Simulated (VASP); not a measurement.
# Si48H20CO in VASP: further runs, part 2 of 2

VASP 6.6.1. Earlier steps stand in the parts before.

### Step 3. Single point, PBE+D3(BJ)

Input file INCAR:

```
PREC     = Accurate       # precision mode
ENCUT    = 520            # plane-wave cutoff, eV
EDIFF    = 1E-6           # SCF threshold, eV
ISMEAR   = 0              # smearing method
SIGMA    = 0.03           # smearing width, eV
LREAL    = Auto         
LASPH    = T              # aspherical terms in the spheres
NELM     = 120            # most SCF steps
ALGO     = Normal         # electronic algorithm
ISIF     = 2              # what is computed and relaxed
LWAVE    = F              # write WAVECAR
LCHARG   = F              # write CHGCAR
GGA      = PE             # functional
IVDW     = 12             # dispersion correction
NBANDS   = 152            # bands
GGA_COMPAT= F            
NELMDL   = -8
```

Input file KPOINTS:

```
regular mesh
0
Gamma
  1 1 1
```

Input file POSCAR:

```
Si48H20CO
1.0
    7.6805940000      7.6805940000      0.0000000000
   -7.6805940000      7.6805940000      0.0000000000
    0.0000000000      0.0000000000     23.4276500000
Si H O C
48 20 1 1
Direct
   -0.3129298400      0.3126976200      0.4093469600
   -0.1848557900     -0.3158253500      0.4094356000
    0.0440952700     -0.0431089500      0.4352267400
    0.3158805900      0.1852534700      0.4093826800
   -0.0379264800     -0.4598497900      0.4386922300
    0.1980197400     -0.1978900700      0.4230296100
    0.4594636500      0.0375161700      0.4388892900
    0.5412858000     -0.5412961400      0.4390123500
   -0.1241998800      0.3894349700      0.3770723700
   -0.1128013700     -0.1260119900      0.3769890100
    0.1263388000      0.1133496900      0.3765930400
    0.3889277900      0.3754318100      0.3772385500
    0.1136225300     -0.3716627200      0.3774578200
    0.3712596900     -0.1131867000      0.3769697600
    0.6105358800      0.1238238400      0.3773496800
    0.6247065700     -0.3887622700      0.3772606700
   -0.0001116700      0.2506427200      0.3241993000
    0.0024067200     -0.2503925300      0.3125747700
    0.2501761900     -0.0020608200      0.3121831900
    0.4997123900      0.2496930800      0.3121022200
    0.2495873900     -0.4994878300      0.3248951600
    0.4995356200     -0.2494345100      0.3248749400
    0.7495975800      0.0000140600      0.3243802400
    0.7499245700     -0.4996915400      0.3120434700
   -0.1268120800      0.1267300200      0.2646915100
   -0.1228575900     -0.3754037800      0.2567598500
    0.1236519700     -0.1238117200      0.2558646600
    0.3755035100      0.1229380700      0.2565608300
    0.1269969300     -0.6264224600      0.2646341400
    0.3734156500     -0.3733273700      0.2649273800
    0.6266380300     -0.1269784700      0.2646833100
    0.6233396300     -0.6235989300      0.2562301700
   -0.2488672600      0.2488304100      0.2024235500
   -0.2509290700     -0.2488795000      0.2025287000
   -0.0040559500      0.0039874800      0.2025705200
    0.2488713000      0.2510931500      0.2024866300
    0.0037555600     -0.5034275400      0.2027954000
    0.2514984900     -0.2514858000      0.2023501800
    0.5035869100     -0.0038474200      0.2027664600
    0.4958779200     -0.4959402600      0.2026755500
   -0.1250000000      0.3750000000      0.1455080000
   -0.1250000000     -0.1250000000      0.1455080000
    0.1250000000      0.1250000000      0.1455080000
    0.3750000000      0.3750000000      0.1455080000
    0.1250000000     -0.3750000000      0.1455080000
    0.3750000000     -0.1250000000      0.1455080000
    0.6250000000      0.1250000000      0.1455080000
    0.6250000000     -0.3750000000      0.1455080000
   -0.0483720000      0.2983720000      0.1067120000
   -0.2016280000      0.4516280000      0.1067120000
   -0.0483720000     -0.2016280000      0.1067120000
   -0.2016280000     -0.0483720000      0.1067120000
    0.2016280000      0.0483720000      0.1067120000
    0.0483720000      0.2016280000      0.1067120000
    0.4516280000      0.2983720000      0.1067120000
    0.2983720000      0.4516280000      0.1067120000
    0.2016280000     -0.4516280000      0.1067120000
    0.0483720000     -0.2983720000      0.1067120000
    0.4516280000     -0.2016280000      0.1067120000
    0.2983720000     -0.0483720000      0.1067120000
    0.7016280000      0.0483720000      0.1067120000
    0.5483720000      0.2016280000      0.1067120000
    0.7016280000     -0.4516280000      0.1067120000
    0.5483720000     -0.2983720000      0.1067120000
    0.1054523400     -0.0852738400      0.5034708100
    0.4191407600     -0.2445562700      0.4995309900
    0.3413536000     -0.3816976000      0.4908471800
    0.3436145600     -0.3114984700      0.5578939900
    0.2330364400     -0.2321941900      0.4966584100
    0.3414738700     -0.2956363500      0.5121637500
```

Potentials or basis: VASP PAW PBE potentials, release 64 (Si, H, O, C).

Started as:

```console
cat potpaw_PBE.64/Si/POTCAR potpaw_PBE.64/H/POTCAR potpaw_PBE.64/O/POTCAR potpaw_PBE.64/C/POTCAR > POTCAR
mpirun -np 1 vasp_gam > vasp.out
```

It took 37 min on 1 thread of Oxide Virtual Turin-like, shared host; peak memory 2 GiB.

The run converged. Its results:

```yaml
Free_energy: -343.5342 eV
Largest_force: 2.169 eV/Å
Dispersion_energy_per_atom: -0.184 eV
```

Forces in eV/Å, atoms in the order of the input:
```
Si  -0.014 -0.006 -0.062
Si   0.104 -0.161  0.031
Si   1.192  0.233  0.885
Si   0.109  0.137  0.023
Si  -0.031  0.029 -0.041
Si   1.190  0.015  1.700
Si  -0.028 -0.021 -0.046
Si  -0.021  0.008  0.011
Si  -0.033 -0.005  0.009
Si  -0.075 -0.286  0.202
Si  -0.046  0.226  0.151
Si  -0.004 -0.012  0.021
Si  -0.021  0.067 -0.073
Si  -0.023 -0.038 -0.048
Si  -0.040  0.000  0.009
Si  -0.009  0.012  0.027
Si  -0.074 -0.068  0.037
Si   0.137  0.130  0.050
Si   0.120 -0.097  0.045
Si   0.018 -0.007  0.012
Si  -0.039 -0.031 -0.009
Si  -0.035  0.028 -0.002
Si  -0.095  0.082  0.043
Si   0.013  0.008  0.014
Si   0.005  0.003 -0.008
Si  -0.121 -0.059  0.017
Si   0.006 -0.002 -0.006
Si  -0.102  0.048  0.022
Si   0.077  0.044 -0.003
Si  -0.013  0.000  0.004
Si   0.081 -0.051 -0.003
Si   0.007  0.002  0.006
Si  -0.015 -0.003  0.014
Si   0.001 -0.002 -0.018
Si   0.012  0.002 -0.004
Si   0.000 -0.002 -0.017
Si   0.008  0.030  0.010
Si   0.004 -0.002 -0.002
Si  -0.002 -0.016  0.007
Si   0.006  0.003 -0.006
Si   0.282  0.012 -0.039
Si  -0.315 -0.017 -0.088
Si  -0.314  0.016 -0.081
Si  -0.312 -0.007 -0.068
Si   0.324  0.018 -0.091
Si   0.329 -0.017 -0.089
Si   0.292 -0.013 -0.049
Si  -0.304  0.009 -0.053
H   -0.276 -0.003  0.001
H    0.255  0.026  0.091
H   -0.256  0.037  0.086
H    0.282 -0.028 -0.013
H   -0.256 -0.037  0.085
H    0.282  0.026 -0.014
H   -0.256  0.029  0.088
H    0.291 -0.029 -0.006
H   -0.290  0.015 -0.012
H    0.257 -0.031  0.086
H   -0.291 -0.018 -0.013
H    0.256  0.033  0.086
H   -0.278  0.007 -0.002
H    0.255 -0.027  0.091
H   -0.257 -0.028  0.088
H    0.290  0.030 -0.004
H   -1.525 -0.208 -1.242
H    0.538  1.733 -0.384
H    1.289 -0.835 -0.555
H   -0.105 -0.049  0.440
O   -1.555 -0.150 -1.504
C   -0.881 -0.733  0.167
```

Levels at points of the mesh, in eV from the Fermi level:
| k point | band 107 | band 108 | band 109 | band 110 | band 111 | band 112 | band 113 | band 114 | band 115 | band 116 |
| --- | --- | --- | --- | --- | --- | --- | --- | --- | --- | --- |
| (0.00, 0.00, 0.00) | -0.56 | -0.51 | -0.37 | -0.22 | -0.14 | 0.28 | 0.98 | 1.03 | 1.11 | 1.13 |

Caveat: the k points lie up to 0.58 Å⁻¹ apart; there is no dipole correction, which matters where the two faces differ.
